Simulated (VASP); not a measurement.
Write the native input for VASP 6.6.1 that does the following.

| Quantity | Value |
| --- | --- |
| Task | single point |
| Functional | PBE |
| Potentials or basis | VASP PAW PBE potentials, release 64 (Ba_sv) |
| Cutoff | 400 eV |
| k mesh | 6 × 6 × 6 |
| Occupations | gaussian, width 0.1 eV |
| Spin | no spin polarisation |
| Dipole correction | no |
| Further INCAR settings | ALGO = Normal; EDIFF = 1e-06; NBANDS = 11 |

The structure of Ba lies in POSCAR:

```
Ba
1.0
    4.1690040000      0.0000000000      0.0000000000
    0.0000000000      4.1690040000      0.0000000000
    0.0000000000      0.0000000000      4.1512080000
Ba
1
Direct
    0.0000000000      0.0000000000      0.0000000000
```

The input as run:

INCAR

```
SYSTEM = Ba
  PREC = Accurate
  ENCUT = 400
  EDIFF = 1E-6
  ISMEAR = 0
  SIGMA = 0.1
  LREAL = .FALSE.
  LASPH = .TRUE.
  NELM = 120
  ALGO = Normal
  ISIF = 2
  LWAVE = .FALSE.
  LCHARG = .FALSE.
  GGA = PE
  NBANDS = 11
  GGA_COMPAT = .FALSE.
```

KPOINTS

```
regular mesh
0
G
  6 6 6
  0 0 0
```

Potentials or basis: VASP PAW PBE potentials, release 64 (Ba_sv).

Launch:

```sh
$ cat potpaw_PBE.64/Ba_sv/POTCAR > POTCAR
$ mpirun -np 1 vasp_std > vasp.out
```

It gave:

| Quantity | Value |
| --- | --- |
| Pressure | -0.8 GPa |
| Band gap on the k mesh | zero (bands 5 and 6 overlap by 0.03 eV) |

Caveat: spin-orbit coupling is left out, which moves the levels of the heavy elements.

It took 15 s on 1 thread of Intel(R) Xeon(R) Platinum 8488C (Sapphire Rapids), with other jobs on the host, peak memory 0.16 GiB.
